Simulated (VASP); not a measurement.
# Cs (Fd-3m) in VASP: single point with PBE

Aim: the single point of Cs with PBE.

Everything below comes from runs of VASP 6.6.1. Logs are shortened: lines on timing, memory, paths and dates and some standing lists are left out, and cuts for length are marked.

## Step 1: The cell of the first run

It takes space group Fd-3m (No. 227, cubic). Conventional cell: a = 11.462 Å, b = 11.462 Å, c = 11.462 Å, α = 90.00°, β = 90.00°, γ = 90.00°.

This isn't the form of Cs at room conditions, which is bcc.

## Step 2: Single point, PBE

INCAR

```
PREC = Accurate
ENCUT = 520
EDIFF = 1E-6
ISMEAR = -1
SIGMA = 0.13605693000000002
LREAL = False
LASPH = True
NELM = 60
ALGO = Normal
ISIF = 2
LWAVE = False
LCHARG = True
GGA = PE
LELF = True
LVHAR = True
NBANDS = 16
```

KPOINTS

```
Automatic mesh
0
Gamma
  8 8 8
```

POSCAR

```
Cs
1.0
    0.0000000000      5.7307865319      5.7307865319
    5.7307865319      0.0000000000      5.7307865319
    5.7307865319      5.7307865319      0.0000000000
Cs
2
Direct
    0.0000000000      0.0000000000      0.0000000000
    0.2500000000      0.2500000000      0.2500000000
```

Potentials or basis: VASP PAW PBE potentials, release 64 (Cs_sv).

Run with:

```bash
$ cat potpaw_PBE.64/Cs_sv/POTCAR > POTCAR
$ mpirun -np 1 vasp_std > vasp.out
```

OUTCAR:

```text
PREC = Accurate
   ENCUT = 520
   EDIFF = 1E-6
   ISMEAR = -1
   LREAL = False
   LASPH = True
   NELM = 60
   ISIF = 2
   GGA = PE

 ion  position               nearest neighbor table
   1  0.000  0.000  0.000-
   2  0.250  0.250  0.250-

  LATTYP: Found a face centered cubic cell.
 ALAT       =    11.4615730638

  Lattice vectors:

 A1 = (   0.0000000000,   5.7307865319,   5.7307865319)
 A2 = (   5.7307865319,   0.0000000000,   5.7307865319)
 A3 = (   5.7307865319,   5.7307865319,   0.0000000000)

Analysis of symmetry for initial positions (statically):
=====================================================================
 Subroutine PRICEL returns:
 Original cell was already a primitive cell.

 Routine SETGRP: Setting up the symmetry group for a
 face centered cubic supercell.

 Subroutine GETGRP returns: Found 48 space group operations
 (whereof 24 operations were pure point group operations)
 out of a pool of 48 trial point group operations.

The static configuration has the point symmetry T_d .
 The point group associated with its full space group is O_h .

Analysis of symmetry for dynamics (positions and initial velocities):
=====================================================================
 Subroutine PRICEL returns:
 Original cell was already a primitive cell.

 Routine SETGRP: Setting up the symmetry group for a
 face centered cubic supercell.

 Subroutine GETGRP returns: Found 48 space group operations
 (whereof 24 operations were pure point group operations)
 out of a pool of 48 trial point group operations.

The dynamic configuration has the point symmetry T_d .
 The point group associated with its full space group is O_h .

 Subroutine INISYM returns: Found 48 space group operations
 (whereof 24 operations are pure point group operations),
 and found     1 'primitive' translations

----------------------------------------------------------------------------------------

                                     Primitive cell

  volume of cell :     376.4200

  direct lattice vectors                    reciprocal lattice vectors
     0.000000000  5.730786532  5.730786532    -0.087248059  0.087248059  0.087248059
     5.730786532  0.000000000  5.730786532     0.087248059 -0.087248059  0.087248059
     5.730786532  5.730786532  0.000000000     0.087248059  0.087248059 -0.087248059

  length of vectors
     8.104556036  8.104556036  8.104556036     0.151118071  0.151118071  0.151118071

  position of ions in fractional coordinates (direct lattice)
     0.000000000  0.000000000  0.000000000
     0.250000000  0.250000000  0.250000000

  ion indices of the primitive-cell ions
   primitive index   ion index
                 1           1
                 2           2

----------------------------------------------------------------------------------------

 KPOINTS: Automatic mesh

Automatic generation of k-mesh.
 Grid dimensions read from file:
 generate k-points for:    8    8    8

 Generating k-lattice:

  Cartesian coordinates                     Fractional coordinates (reciprocal lattice)
    -0.010906007  0.010906007  0.010906007     0.125000000  0.000000000  0.000000000
     0.010906007 -0.010906007  0.010906007     0.000000000  0.125000000  0.000000000
     0.010906007  0.010906007 -0.010906007     0.000000000  0.000000000  0.125000000

  Length of vectors
     0.018889759  0.018889759  0.018889759

  Shift w.r.t. Gamma in fractional coordinates (k-lattice)
     0.000000000  0.000000000  0.000000000

 Subroutine IBZKPT returns following result:
 ===========================================

 Found     29 irreducible k-points:

 Following reciprocal coordinates:
            Coordinates               Weight
  0.000000  0.000000  0.000000      1.000000
  0.125000  0.000000  0.000000      8.000000
  0.250000  0.000000  0.000000      8.000000
  0.375000  0.000000  0.000000      8.000000
  0.500000  0.000000  0.000000      4.000000
  0.125000  0.125000  0.000000      6.000000
[... 16 lines left out ...]
  0.500000  0.250000  0.125000     48.000000
 -0.375000  0.250000  0.125000     24.000000
 [... further k-points ...]
   k-points           NKPTS =     29   k-points in BZ     NKDIM =     29   number of bands    NBANDS=     16
   number of dos      NEDOS =    301   number of ions     NIONS =      2
   total plane-waves  NPLWV = 216000
   dimension x,y,z NGX =    60 NGY =   60 NGZ =   60
   dimension x,y,z NGXF=   120 NGYF=  120 NGZF=  120
   ions per type =               2
   NGX,Y,Z   is equivalent  to a cutoff of  12.31, 12.31, 12.31 a.u.
   NGXF,Y,Z  is equivalent  to a cutoff of  24.62, 24.62, 24.62 a.u.
 SYSTEM =  unknown system
   PREC   = accura    normal or accurate (medium, high low for compatibility)
   ISTART =      0    job   : 0-new  1-cont  2-samecut
   ICHARG =      2    charge: 1-file 2-atom 10-const
   ISPIN  =      1    spin polarized calculation?
   LNONCOLLINEAR =      F non collinear calculations
   LSORBIT =      F    spin-orbit coupling
   LASPH  =      T    aspherical Exc in radial PAW
   ENCUT  =  520.0 eV  38.22 Ry    6.18 a.u.  15.07 15.07 15.07*2*pi/ulx,y,z
   NELM   =     60;   NELMIN=  2; NELMDL= -5     # of ELM steps
   EDIFF  = 0.1E-05   stopping-criterion for ELM
   LREAL  =      F    real-space projection
   EDIFFG = 0.1E-04   stopping-criterion for IOM
   NSW    =      0    number of steps for IOM
   IBRION =     -1    ionic relax: 0-MD 1-quasi-New 2-CG
   NFREE  =      0    steps in history (QN), initial steepest desc. (CG)
   ISIF   =      2    stress and relaxation
   ISYM   =      2    0-nonsym 1-usesym 2-fastsym
   POTIM  = 0.5000    time-step for ionic-motion
   TEBEG  =    0.0;   TEEND  =   0.0 temperature during run
   PSTRESS=    0.0 pullay stress
   NELECT =      18.0000    total number of electrons
   NUPDOWN=      -1.0000    fix difference up-down
   EMIN   =  10.00;   EMAX   =-10.00  energy-range for DOS
   EFERMI =   0.00;   METHOD = LEGACY
   ISMEAR =    -1;   SIGMA  =   0.14  broadening in eV -4-tet -1-fermi 0-gaus
   EFERMI_NEDOS =   21; number of points for ismear=-14 and -15
   IALGO  =     38    algorithm
   IMIX   =      4    mixing-type and parameters
     AMIX     =   0.40;   BMIX     =  1.00
     AMIX_MAG =   1.60;   BMIX_MAG =  1.00
  volume/ion in A,a.u.               =     188.21      1270.10
  Fermi-wavevector in a.u.,A,eV,Ry     =   0.594212  1.122898  4.804053  0.353088
  Thomas-Fermi vector in A             =   1.643708
   LORBIT       =      0    0 simple, 1 ext, 2 COOP (PROOUT), +10 PAW based schemes
   GGA     = PE    functional components
   LHFCALC =     F    Hartree Fock is set to
   AEXX    =    0.0000 exact exchange contribution
   IVDW    =     0    specifies the selected vdW correction
   LEPSILON=     F    determine dielectric tensor
   LRPA    =     F    only Hartree local field effects (RPA)
 non-spin polarized calculation
  energy-cutoff  :      520.00
  volume of cell :      376.42
 maximum number of plane-waves:     10190
   NGX = 31   NGY = 31   NGZ = 31

 number of electron      18.0000001 magnetization

 Free energy of the ion-electron system (eV)
  ---------------------------------------------------
  ext. energy  EPLUGINS =         0.00000000
  ---------------------------------------------------
  free energy    TOTEN  =        -1.25583191 eV

  energy without entropy =       -1.12226225  energy(sigma->0) =       -1.18904708

 E-fermi :  -0.4702     XC(G=0):  -4.2116

 val. band max:       -0.5167476974   @ k =  -0.3750   0.3750   0.0000
 cond. band min:      -0.4289230179   @ k =   0.5000   0.5000   0.0000
 fundamental gap:      0.0878246796
 Fermi energy:        -0.4702120974

 k-point     1 :       0.0000    0.0000    0.0000
  band No.  band energies     occupation
      1     -24.7736      2.00000
      2     -24.7590      2.00000
      3     -11.6108      2.00000
      4     -11.6108      2.00000
      5     -11.6108      2.00000
      6     -11.5213      2.00000
[... 8 lines left out ...]
     15       1.2843      0.00001
     16       1.2843      0.00001

 k-point     2 :       0.1250    0.0000    0.0000
  band No.  band energies     occupation
      1     -24.7732      2.00000
      2     -24.7594      2.00000
      3     -11.6122      2.00000
      4     -11.6122      2.00000
      5     -11.6103      2.00000
      6     -11.5221      2.00000
[... 8 lines left out ...]
     15       1.1185      0.00002
     16       1.2965      0.00000

 k-point     3 :       0.2500    0.0000    0.0000
  band No.  band energies     occupation
      1     -24.7721      2.00000
      2     -24.7606      2.00000
      3     -11.6155      2.00000
      4     -11.6155      2.00000
      5     -11.6091      2.00000
      6     -11.5239      2.00000
[... 8 lines left out ...]
     15       1.1265      0.00002
     16       1.3526      0.00000

 k-point     4 :       0.3750    0.0000    0.0000
  band No.  band energies     occupation
      1     -24.7707      2.00000
      2     -24.7620      2.00000
      3     -11.6186      2.00000
      4     -11.6186      2.00000
      5     -11.6079      2.00000
      6     -11.5258      2.00000
[... 8 lines left out ...]
     15       1.1561      0.00001
     16       1.4752      0.00000
[... 324 lines left out ...]
 k-point    22 :       0.3750    0.2500    0.1250
  band No.  band energies     occupation
      1     -24.7711      2.00000
      2     -24.7616      2.00000
      3     -11.6227      2.00000
      4     -11.6193      2.00000
      5     -11.5991      2.00000
      6     -11.5342      2.00000
[... 8 lines left out ...]
     15       1.1697      0.00001
     16       1.3441      0.00000

 k-point    23 :       0.5000    0.2500    0.1250
  band No.  band energies     occupation
      1     -24.7697      2.00000
      2     -24.7630      2.00000
      3     -11.6266      2.00000
      4     -11.6220      2.00000
      5     -11.5936      2.00000
      6     -11.5400      2.00000
[... 8 lines left out ...]
     15       1.1864      0.00001
     16       1.4195      0.00000

 k-point    24 :      -0.3750    0.2500    0.1250
  band No.  band energies     occupation
      1     -24.7689      2.00000
      2     -24.7638      2.00000
      3     -11.6279      2.00000
      4     -11.6232      2.00000
      5     -11.5910      2.00000
      6     -11.5427      2.00000
[... 8 lines left out ...]
     15       1.1923      0.00001
     16       1.4973      0.00000

 [... further k-points ...]

------------------------ aborting loop because EDIFF is reached ----------------------------------------

  FORCE on cell =-STRESS in cart. coord.  units (eV):
  Direction    XX          YY          ZZ          XY          YZ          ZX
  --------------------------------------------------------------------------------------
  -------------------------------------------------------------------------------------
  Total       -0.0135421     -0.0135421     -0.0135421      0.0000000      0.0000000      0.0000000
  in kB       -0.0576400     -0.0576400     -0.0576400      0.0000000      0.0000000      0.0000000
  external PRESSURE =      -0.0576400 kB  Pullay stress =       0.0000000 kB

 VOLUME and BASIS-vectors are now :
 -----------------------------------------------------------------------------
  energy-cutoff  :      520.00
  volume of cell :      376.42
      direct lattice vectors                 reciprocal lattice vectors
     0.000000000  5.730786532  5.730786532    -0.087248059  0.087248059  0.087248059
     5.730786532  0.000000000  5.730786532     0.087248059 -0.087248059  0.087248059
     5.730786532  5.730786532  0.000000000     0.087248059  0.087248059 -0.087248059

 POSITION                                       TOTAL-FORCE (eV/Angst)
 -----------------------------------------------------------------------------------
      0.00000      0.00000      0.00000         0.000000     -0.000000     -0.000000
      2.86539      2.86539      2.86539        -0.000000      0.000000      0.000000
 -----------------------------------------------------------------------------------
    total drift:                                0.000000     -0.000000     -0.000000

  FREE ENERGIE OF THE ION-ELECTRON SYSTEM (eV)
  ---------------------------------------------------
  free  energy   TOTEN  =        -1.2558319134 eV

  energy  without entropy=       -1.1222622493  energy(sigma->0) =       -1.18904708
```

It took 82 s on 1 thread of Intel Xeon 6975P-C (Granite Rapids), shared host; peak memory 0.54 GiB.

Results:

```
Free energy            : -1.2558 eV
Pressure               : 0.0 GPa
Band gap on the k mesh : zero (bands 9 and 10 overlap by 0.09 eV)
```

Levels at points of the mesh, in eV from the Fermi level:
| k point | band 7 | band 8 | band 9 | band 10 | band 11 | band 12 |
| --- | --- | --- | --- | --- | --- | --- |
| (0.00, 0.00, 0.00) | -11.05 | -11.05 | -1.24 | 1.39 | 1.39 | 1.39 |
| (0.50, 0.00, 0.00) | -11.04 | -11.04 | -0.51 | 0.09 | 1.18 | 1.18 |
| (0.50, 0.50, 0.00) | -11.03 | -11.03 | 0.04 | 0.04 | 0.71 | 0.71 |

Caveat: spin-orbit coupling is left out, which moves the levels of the heavy elements.

The gap in the log of VASP goes by the Fermi energy; the results here count the filled bands.